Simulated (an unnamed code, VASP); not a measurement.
# One calculation of Ca3P2, two programs

```xyz
5
Lattice="5.6194 1.4048 1.4048 1.4048 5.6194 1.4048 1.4048 1.4048 5.6194" Properties=species:S:1:pos:R:3 pbc="T T T"
Ca    1.4048    3.5121    3.5121
Ca    3.5121    1.4048    3.5121
Ca    3.5121    3.5121    1.4048
P     0.0000    0.0000    0.0000
P     4.2145    4.2145    4.2145
```

Alike in both runs: task single point; functional LDA; k mesh 8 × 8 × 8; occupations gaussian, width 0.03 eV; no spin polarisation.

```csv
,VASP,unnamed code
version,VASP 6.6.1,unnamed code
potentials or method,"VASP PAW LDA potentials, release 64 (Ca_sv, P)","scalar-relativistic, plane waves, PAW"
plane-wave cutoff (eV),520,420
valence electrons in the cell,40,40
```

|  | VASP | unnamed code | unnamed code less VASP |
| --- | --- | --- | --- |
| gap on the k mesh at the Fermi level (eV) | none | none | - |
| pressure (GPa) | -1.0 | -1.1 | -0.11 |
| traceless stress, the component that is largest in VASP (GPa) | -4.59 | -4.57 | +0.022 |

LDA's correlation is that of Perdew and Zunger in VASP and of Perdew and Wang (1992) in the unnamed code. A gap of «none» marks a metal or a gap that the smearing closes.
